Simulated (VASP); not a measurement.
Crystal: Sc7As.

```
CELL_PARAMETERS angstrom
0.00000 4.37500 4.37500
4.37500 0.00000 4.37500
4.37500 4.37500 0.00000
ATOMIC_POSITIONS crystal
Sc 0.50000 0.50000 0.50000
Sc 0.50000 0.00000 0.00000
Sc 0.00000 0.50000 0.00000
Sc 0.00000 0.00000 0.50000
Sc 0.00000 0.50000 0.50000
Sc 0.50000 0.50000 0.00000
Sc 0.50000 0.00000 0.50000
As 0.00000 0.00000 0.00000
```

```yaml
Program: VASP 6.6.1
Task: relaxation of cell and atoms
Functional: PBE
Potentials_or_basis: VASP PAW PBE potentials, release 64 (Sc_sv, As)
Cutoff: 600 eV
k_mesh: 3 × 3 × 3
Occupations: gaussian, width 0.2 eV
Spin: no spin polarisation
```

At the start: pressure 5.2 GPa; volume 20.94 Å³/atom.

Question: Where does the relaxation end?

Answer: Over 3 steps the energy falls by 26.5 meV/atom and the volume is 22.67 Å³/atom (+8.3 %); space group Fm-3m (No. 225, to 0.1 Å) before and after.

Step by step:
```
step  energy change (eV)  largest force (eV/Å)  pressure (GPa)  volume (Å³)
   1              0.0000                0.0000            5.18       167.48
   2             -0.2031                0.0000           -0.91       184.42
   3             -0.2118                0.0000            0.01       181.35
```

Final structure:
```
Sc As
1.0
     0.00000    4.49255    4.49255
     4.49255    0.00000    4.49255
     4.49255    4.49255    0.00000
Sc As
7 1
Cartesian
  4.4925 4.4925 4.4925
  0.0000 2.2463 2.2463
  2.2463 0.0000 2.2463
  2.2463 2.2463 0.0000
  4.4925 2.2463 2.2463
  2.2463 2.2463 4.4925
  2.2463 4.4925 2.2463
  0.0000 0.0000 0.0000
```

Caveat: the k points lie up to 0.40 Å⁻¹ apart in the final cell, too coarse for converged energies and pressures of a metal.

The PBE cell relaxation behind this (8 atoms in its input) took 93 s (wall time) on one MPI rank of Intel Xeon 6975P-C (Granite Rapids). Launch command: `mpirun -np 1 vasp_std > vasp.out`. The host was shared with other jobs.
